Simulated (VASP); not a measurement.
**BiOs: single point with PBE**

Crystal: BiOs.

```
Bi Os
1.0
     3.41525    0.00000    0.00000
     0.00000    3.41525    0.00000
     0.00000    0.00000    3.41525
Bi Os
1 1
Direct
  0.50000 0.50000 0.50000
  0.00000 0.00000 0.00000
```

```json
{
  "Program": "VASP 6.6.1",
  "Task": "single point",
  "Functional": "PBE",
  "Potentials or basis": "VASP PAW PBE potentials, release 64 (Bi_d, Os)",
  "Cutoff": "600 eV",
  "k mesh": "6 × 6 × 6",
  "Occupations": "gaussian, width 0.1 eV",
  "Spin": "no spin polarisation"
}
```

```yaml
Pressure: 0.4 GPa
Band_gap_on_the_k_mesh: zero (an odd number of electrons rules out a gap without spin polarisation)
```

Levels at points of the mesh, in eV from the Fermi level:
| k point | band 8 | band 9 | band 10 | band 11 | band 12 | band 13 | band 14 | band 15 |
| --- | --- | --- | --- | --- | --- | --- | --- | --- |
| (0.00, 0.00, 0.00) | -3.26 | -0.69 | -0.69 | -0.69 | 0.83 | 0.83 | 0.83 | 2.17 |
| (0.50, 0.00, 0.00) | -3.06 | -2.81 | -2.81 | -0.76 | 0.26 | 5.99 | 6.32 | 6.32 |
| (0.50, 0.50, 0.00) | -4.56 | -3.51 | -1.52 | -1.52 | 0.13 | 0.26 | 1.45 | 4.14 |
| (0.50, 0.50, 0.50) | -5.68 | -5.68 | 0.34 | 0.34 | 2.25 | 2.25 | 2.25 | 2.68 |

Run time: 5.4 s on 1 thread of Intel Xeon 8481C (shared host), peak memory 0.17 GiB.

Caveat: spin-orbit coupling is left out, which moves the levels of the heavy elements.
